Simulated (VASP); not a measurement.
# HPb8 (Cm) in VASP: single point with PBE

Aim: the single point of HPb8 with PBE.

Everything below comes from runs of VASP 6.6.1. Logs are shortened: lines on timing, memory, paths and dates and some standing lists are left out, and cuts for length are marked.

**1. The cell of the first run**

Symmetry: Cm, No. 8, monoclinic system. The conventional cell has a = 12.592 Å, b = 6.951 Å, c = 6.951 Å, α = 90.00°, β = 122.69°, γ = 90.00°. Within 4.6 Å of Pb (site symmetry m) lie 12 Pb at 3.47 to 3.63 Å and 3 H at 4.11 to 4.36 Å. Pb (site symmetry 1) has 12 Pb at 3.47 to 3.63 Å and 3 H at 4.09 to 4.34 Å within 4.6 Å. Pb (site symmetry m) has 1 H at 2.20 Å within 2.9 Å. Within 2.9 Å of Pb (site symmetry m) lie 1 H at 2.17 Å. Within 2.9 Å of Pb (site symmetry 1) lie 1 H at 2.19 Å. Pb (site symmetry m) has 12 Pb at 3.47 to 3.63 Å and 3 H at 4.10 to 4.31 Å within 4.6 Å. H (site symmetry m) has 4 Pb at 2.17 to 2.20 Å within 2.9 Å.

**2. Single point, PBE**

INCAR

```
SYSTEM = HPb8
PREC = Accurate ; ENCUT = 520
EDIFF = 1E-6 ; ISMEAR = 0
SIGMA = 0.1 ; LREAL = .False.
LASPH = .True. ; NELM = 80
ALGO = Fast ; ISIF = 2
LWAVE = .False. ; LCHARG = .False.
GGA = PE ; NBANDS = 66
```

KPOINTS

```
regular mesh
0
Gamma
  4 4 4
  0 0 0
```

POSCAR

```
HPb8
1.0
    6.2444346669     -3.4752923359     -0.8022536699
    6.2444346669      3.4752923359     -0.8022536699
   -2.9783031928      0.0000000000      6.2801799375
Pb H
8 1
Direct
    0.4999930609      0.4999930609      0.2499432073
    0.4999930609      0.9999930609      0.2499432073
    0.9999930609      0.4999930609      0.2499432073
    0.9999930609      0.9999930609      0.2499432073
    0.0000069391      0.0000069391      0.7500567927
    0.0000069391      0.5000069391      0.7500567927
    0.5000069391      0.0000069391      0.7500567927
    0.5000069391      0.5000069391      0.7500567927
    0.1250000000      0.1250000000      0.6250000000
```

Potentials or basis: VASP PAW PBE potentials, release 64 (Pb_d, H).

Launch:

```console
> cat potpaw_PBE.64/Pb_d/POTCAR potpaw_PBE.64/H/POTCAR > POTCAR
> mpirun -np 1 vasp_std > vasp.out
```

OUTCAR:

```text
SYSTEM = HPb8
   PREC = Accurate
   ENCUT = 520
   EDIFF = 1E-6
   ISMEAR = 0
   LREAL = .False.
   LASPH = .True.
   NELM = 80
   ISIF = 2
   GGA = PE

 ion  position               nearest neighbor table
   1  0.500  0.500  0.250-   8 3.47   4 3.48   4 3.48   8 3.48   2 3.60   3 3.60   3 3.60   2 3.60
                             7 3.63   6 3.63   6 3.63   7 3.63
   2  0.500  1.000  0.250-   7 3.47   3 3.48   3 3.48   7 3.48   1 3.60   4 3.60   1 3.60   4 3.60
                             5 3.63   8 3.63   5 3.63   8 3.63
   3  1.000  0.500  0.250-   6 3.47   2 3.48   2 3.48   6 3.48   4 3.60   4 3.60   1 3.60   1 3.60
                             5 3.63   8 3.63   8 3.63   5 3.63
   4  1.000  1.000  0.250-   9 2.20   5 3.47   1 3.48   1 3.48   5 3.48   2 3.60   3 3.60   3 3.60
                             2 3.60   7 3.63   6 3.63   6 3.63   7 3.63
   5  0.000  0.000  0.750-   9 2.17   4 3.47   8 3.48   8 3.48   4 3.48   6 3.60   6 3.60   7 3.60
                             7 3.60   3 3.63   2 3.63   3 3.63   2 3.63
   6  0.000  0.500  0.750-   9 2.19   3 3.47   7 3.48   7 3.48   3 3.48   5 3.60   5 3.60   8 3.60
                             8 3.60   1 3.63   4 3.63   4 3.63   1 3.63
   7  0.500  0.000  0.750-   9 2.19   2 3.47   6 3.48   6 3.48   2 3.48   5 3.60   8 3.60   5 3.60
                             8 3.60   1 3.63   4 3.63   1 3.63   4 3.63
   8  0.500  0.500  0.750-   1 3.47   5 3.48   5 3.48   1 3.48   7 3.60   7 3.60   6 3.60   6 3.60
                             3 3.63   2 3.63   2 3.63   3 3.63
   9  0.125  0.125  0.625-   5 2.17   6 2.19   7 2.19   4 2.20

  LATTYP: Found a base centered monoclinic cell.
 ALAT       =    12.5915170270
 B/A-ratio  =     0.5520053427
 C/A-ratio  =     0.5520071862
 COS(beta)  =    -0.5401386853

  Lattice vectors:

 A1 = (   6.2444346669,  -3.4752923359,  -0.8022536699)
 A2 = (   6.2444346669,   3.4752923359,  -0.8022536699)
 A3 = (  -2.9783031928,   0.0000000000,   6.2801799375)

Analysis of symmetry for initial positions (statically):
=====================================================================
 Subroutine PRICEL returns:
 Original cell was already a primitive cell.

 Routine SETGRP: Setting up the symmetry group for a
 base centered monoclinic supercell.

 Subroutine GETGRP returns: Found  2 space group operations
 (whereof  2 operations were pure point group operations)
 out of a pool of  4 trial point group operations.

The static configuration has the point symmetry C_1h.

Analysis of symmetry for dynamics (positions and initial velocities):
=====================================================================
 Subroutine PRICEL returns:
 Original cell was already a primitive cell.

 Routine SETGRP: Setting up the symmetry group for a
 base centered monoclinic supercell.

 Subroutine GETGRP returns: Found  2 space group operations
 (whereof  2 operations were pure point group operations)
 out of a pool of  4 trial point group operations.

The dynamic configuration has the point symmetry C_1h.

 Subroutine INISYM returns: Found  2 space group operations
 (whereof  2 operations are pure point group operations),
 and found     1 'primitive' translations

----------------------------------------------------------------------------------------

                                     Primitive cell

  volume of cell :     255.9679

  direct lattice vectors                    reciprocal lattice vectors
     6.244434667 -3.475292336 -0.802253670     0.085266392 -0.143872789  0.040436607
     6.244434667  3.475292336 -0.802253670     0.085266392  0.143872789  0.040436607
    -2.978303193  0.000000000  6.280179937     0.021784496  0.000000000  0.169562153

  length of vectors
     7.191260813  7.191260813  6.950607884     0.172060618  0.172060618  0.170955807

  position of ions in fractional coordinates (direct lattice)
     0.499993061  0.499993061  0.249943207
     0.499993061  0.999993061  0.249943207
     0.999993061  0.499993061  0.249943207
     0.999993061  0.999993061  0.249943207
     0.000006939  0.000006939  0.750056793
     0.000006939  0.500006939  0.750056793
     0.500006939  0.000006939  0.750056793
     0.500006939  0.500006939  0.750056793
     0.125000000  0.125000000  0.625000000

  ion indices of the primitive-cell ions
   primitive index   ion index
                 1           1
                 2           2
                 3           3
                 4           4
                 5           5
                 6           6
                 7           7
                 8           8
                 9           9

----------------------------------------------------------------------------------------

 KPOINTS: regular mesh

Automatic generation of k-mesh.
 Grid dimensions read from file:
 generate k-points for:    4    4    4

 Generating k-lattice:

  Cartesian coordinates                     Fractional coordinates (reciprocal lattice)
     0.021316598 -0.035968197  0.010109152     0.250000000 -0.000000000  0.000000000
     0.021316598  0.035968197  0.010109152    -0.000000000  0.250000000  0.000000000
     0.005446124  0.000000000  0.042390538     0.000000000  0.000000000  0.250000000

  Length of vectors
     0.043015154  0.043015154  0.042738952

  Shift w.r.t. Gamma in fractional coordinates (k-lattice)
     0.000000000  0.000000000  0.000000000

 Subroutine IBZKPT returns following result:
 ===========================================

 Found     24 irreducible k-points:

 Following reciprocal coordinates:
            Coordinates               Weight
  0.000000  0.000000  0.000000      1.000000
  0.250000 -0.000000  0.000000      4.000000
  0.500000 -0.000000  0.000000      2.000000
  0.250000  0.250000  0.000000      2.000000
  0.500000  0.250000  0.000000      4.000000
 -0.250000  0.250000  0.000000      2.000000
[... 16 lines left out ...]
 -0.250000  0.250000  0.500000      2.000000
  0.500000  0.500000  0.500000      1.000000
   k-points           NKPTS =     24   k-points in BZ     NKDIM =     24   number of bands    NBANDS=     66
   number of dos      NEDOS =    301   number of ions     NIONS =      9
   total plane-waves  NPLWV = 157464
   dimension x,y,z NGX =    54 NGY =   54 NGZ =   54
   dimension x,y,z NGXF=   108 NGYF=  108 NGZF=  108
   ions per type =               8   1
   NGX,Y,Z   is equivalent  to a cutoff of  12.48, 12.48, 12.92 a.u.
   NGXF,Y,Z  is equivalent  to a cutoff of  24.97, 24.97, 25.83 a.u.
 SYSTEM =  HPb8
   PREC   = accura    normal or accurate (medium, high low for compatibility)
   ISTART =      0    job   : 0-new  1-cont  2-samecut
   ICHARG =      2    charge: 1-file 2-atom 10-const
   ISPIN  =      1    spin polarized calculation?
   LNONCOLLINEAR =      F non collinear calculations
   LSORBIT =      F    spin-orbit coupling
   LASPH  =      T    aspherical Exc in radial PAW
   ENCUT  =  520.0 eV  38.22 Ry    6.18 a.u.  13.37 13.37 12.92*2*pi/ulx,y,z
   NELM   =     80;   NELMIN=  2; NELMDL= -5     # of ELM steps
   EDIFF  = 0.1E-05   stopping-criterion for ELM
   LREAL  =      F    real-space projection
   EDIFFG = 0.1E-04   stopping-criterion for IOM
   NSW    =      0    number of steps for IOM
   IBRION =     -1    ionic relax: 0-MD 1-quasi-New 2-CG
   NFREE  =      0    steps in history (QN), initial steepest desc. (CG)
   ISIF   =      2    stress and relaxation
   ISYM   =      2    0-nonsym 1-usesym 2-fastsym
   POTIM  = 0.5000    time-step for ionic-motion
   TEBEG  =    0.0;   TEEND  =   0.0 temperature during run
   PSTRESS=    0.0 pullay stress
   NELECT =     113.0000    total number of electrons
   NUPDOWN=      -1.0000    fix difference up-down
   EMIN   =  10.00;   EMAX   =-10.00  energy-range for DOS
   EFERMI =   0.00;   METHOD = LEGACY
   ISMEAR =     0;   SIGMA  =   0.10  broadening in eV -4-tet -1-fermi 0-gaus
   EFERMI_NEDOS =   21; number of points for ismear=-14 and -15
   IALGO  =     68    algorithm
   IMIX   =      4    mixing-type and parameters
     AMIX     =   0.40;   BMIX     =  1.00
     AMIX_MAG =   1.60;   BMIX_MAG =  1.00
  volume/ion in A,a.u.               =      28.44       191.93
  Fermi-wavevector in a.u.,A,eV,Ry     =   1.246539  2.355617 21.141535  1.553859
  Thomas-Fermi vector in A             =   2.380712
   LORBIT       =      0    0 simple, 1 ext, 2 COOP (PROOUT), +10 PAW based schemes
   GGA     = PE    functional components
   LHFCALC =     F    Hartree Fock is set to
   AEXX    =    0.0000 exact exchange contribution
   IVDW    =     0    specifies the selected vdW correction
   LEPSILON=     F    determine dielectric tensor
   LRPA    =     F    only Hartree local field effects (RPA)
 non-spin polarized calculation
 RMM-DIIS sequential band-by-band and
 Gauss-broadening in eV      SIGMA  =   0.10
  energy-cutoff  :      520.00
  volume of cell :      255.97
 maximum number of plane-waves:      6908
 NGX is ok and might be reduce to    54

 number of electron     113.0000012 magnetization

 Free energy of the ion-electron system (eV)
  ---------------------------------------------------
  ext. energy  EPLUGINS =         0.00000000
  ---------------------------------------------------
  free energy    TOTEN  =       -30.83914151 eV

  energy without entropy =      -30.81188180  energy(sigma->0) =      -30.82551166

 E-fermi :   6.8828     XC(G=0):  -9.9811

 val. band max:        6.8626821167   @ k =   0.5000   0.2500   0.2500
 cond. band min:       6.8932390856   @ k =   0.5000  -0.0000   0.5000
 fundamental gap:      0.0305569689
 Fermi energy:         6.8827627142

 k-point     1 :       0.0000    0.0000    0.0000
  band No.  band energies     occupation
      1     -10.5227      2.00000
      2     -10.4231      2.00000
      3     -10.3939      2.00000
      4     -10.3773      2.00000
      5     -10.3510      2.00000
      6     -10.3508      2.00000
[... 58 lines left out ...]
     65      11.4353      0.00000
     66      11.6240      0.00000

 k-point     2 :       0.2500   -0.0000    0.0000
  band No.  band energies     occupation
      1     -10.4916      2.00000
      2     -10.3966      2.00000
      3     -10.3686      2.00000
      4     -10.3573      2.00000
      5     -10.3317      2.00000
      6     -10.3254      2.00000
[... 1576 lines left out ...]
     65       9.6646      0.00000
     66       9.6930      0.00000

------------------------ aborting loop because EDIFF is reached ----------------------------------------

  FORCE on cell =-STRESS in cart. coord.  units (eV):
  Direction    XX          YY          ZZ          XY          YZ          ZX
  --------------------------------------------------------------------------------------
  -------------------------------------------------------------------------------------
  Total        2.3337950      2.9987705      2.4026114      0.0000000      0.0000000     -0.7554856
  in kB       14.6078987     18.7701727     15.0386402      0.0000000      0.0000000     -4.7288029
  external PRESSURE =      16.1389039 kB  Pullay stress =       0.0000000 kB

 VOLUME and BASIS-vectors are now :
 -----------------------------------------------------------------------------
  energy-cutoff  :      520.00
  volume of cell :      255.97
      direct lattice vectors                 reciprocal lattice vectors
     6.244434667 -3.475292336 -0.802253670     0.085266392 -0.143872789  0.040436607
     6.244434667  3.475292336 -0.802253670     0.085266392  0.143872789  0.040436607
    -2.978303193  0.000000000  6.280179937     0.021784496  0.000000000  0.169562153

 POSITION                                       TOTAL-FORCE (eV/Angst)
 -----------------------------------------------------------------------------------
      5.49994      0.00000      0.76745         0.043054      0.000000     -0.060854
      8.62216      1.73765      0.36632        -0.011111     -0.074610     -0.002741
      8.62216     -1.73765      0.36632        -0.011111      0.074610     -0.002741
     11.74438      0.00000     -0.03481        -0.081696      0.000000     -0.424353
     -2.23381      0.00000      4.71048        -0.418529      0.000000      0.225856
      0.88841      1.73765      4.30935         0.239789      0.366768      0.119413
      0.88841     -1.73765      4.30935         0.239789     -0.366768      0.119413
      4.01062      0.00000      3.90823        -0.021102      0.000000      0.070074
     -0.30033      0.00000      3.72455         0.020916      0.000000     -0.044066
 -----------------------------------------------------------------------------------
    total drift:                                0.000010     -0.000000      0.000010

  FREE ENERGIE OF THE ION-ELECTRON SYSTEM (eV)
  ---------------------------------------------------
  free  energy   TOTEN  =       -30.8391415071 eV

  energy  without entropy=      -30.8118818048  energy(sigma->0) =      -30.82551166
```

Run time: 5.9 min. Hardware: 1 thread of Intel Xeon 6975P-C (Granite Rapids), shared host; peak memory 0.54 GiB.

What came out:

```
Free energy            : -30.8391 eV
Pressure               : 1.6 GPa
Largest force          : 0.476 eV/Å
Band gap on the k mesh : zero (an odd number of electrons rules out a gap without spin polarisation)
```

Forces on the atoms (eV/Å):
```
Pb   0.043  0.000 -0.061
Pb  -0.011 -0.075 -0.003
Pb  -0.011  0.075 -0.003
Pb  -0.082  0.000 -0.424
Pb  -0.419  0.000  0.226
Pb   0.240  0.367  0.119
Pb   0.240 -0.367  0.119
Pb  -0.021  0.000  0.070
H    0.021  0.000 -0.044
```

Levels at points of the mesh, in eV from the Fermi level:
```
           k point  band 54  band 55  band 56  band 57  band 58  band 59
(0.00, 0.00, 0.00)    -3.21    -2.99     1.19     1.34     1.78     1.79
(0.50, 0.00, 0.00)    -2.32    -0.64     0.32     0.49     0.53     0.82
(0.50, 0.50, 0.00)    -1.42    -1.40    -1.39    -0.48     0.04     0.05
(0.00, 0.00, 0.50)    -2.34    -0.66     0.31     0.41     0.45     0.81
(0.50, 0.00, 0.50)    -0.98    -0.97    -0.95    -0.09     0.01     0.03
(0.50, 0.50, 0.50)    -2.29    -0.63     0.34     0.55     0.62     0.85
```

Caveat: spin-orbit coupling is left out, which moves the levels of the heavy elements.

The gap in the log of VASP goes by the Fermi energy; the results here count the filled bands.